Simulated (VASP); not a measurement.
Wanted: the native input for a VASP 6.6.1 run.

| Quantity | Value |
| --- | --- |
| Task | single point |
| Functional | PBE |
| Potentials or basis | VASP PAW PBE potentials, release 64 (Na_pv, Ta_pv, S) |
| Cutoff | 500 eV |
| k mesh | 4 × 4 × 4 |
| Occupations | gaussian, width 0.05 eV |
| Spin | no spin polarisation |
| Dipole correction | no |
| Further INCAR settings | ALGO = Normal; EDIFF = 1e-06; NBANDS = 26 |

The structure of NaTaS3 lies in POSCAR:

```
NaTaS3
1.0
    4.8225891328      0.0000000000      0.0000000000
    0.0000000000      4.8225891328      0.0000000000
    0.0000000000      0.0000000000      4.8225891328
Na Ta S
1 1 3
Direct
    0.0000000000      0.0000000000      0.0000000000
    0.5000000000      0.5000000000      0.5000000000
    0.5000000000      0.5000000000      0.0000000000
    0.5000000000      0.0000000000      0.5000000000
    0.0000000000      0.5000000000      0.5000000000
```

These files were run (other wordings do the same):

INCAR

```
ALGO = Normal ; EDIFF = 1E-6
ENCUT = 500 ; GGA = PE
GGA_COMPAT = False ; ISIF = 2
ISMEAR = 0 ; LASPH = True
LCHARG = True ; LELF = True
LREAL = False ; LVHAR = True
LWAVE = False ; NBANDS = 26
NELM = 120 ; PREC = Accurate
SIGMA = 0.05
```

KPOINTS

```
k-points
0
Gamma
  4 4 4
```

Potentials or basis: VASP PAW PBE potentials, release 64 (Na_pv, Ta_pv, S).

Run with:

```sh
$ cat potpaw_PBE.64/Na_pv/POTCAR potpaw_PBE.64/Ta_pv/POTCAR potpaw_PBE.64/S/POTCAR > POTCAR
$ mpirun -np 1 vasp_std > vasp.out
```

Results of the run:

```
Pressure               : 0.0 GPa
Band gap on the k mesh : zero (bands 18 and 19 overlap by 0.50 eV)
```

Caveat: spin-orbit coupling is left out, which moves the levels of the heavy elements.

Wall time 20 s on 1 thread of Intel Xeon 8481C, on a shared host, peak memory 0.21 GiB.
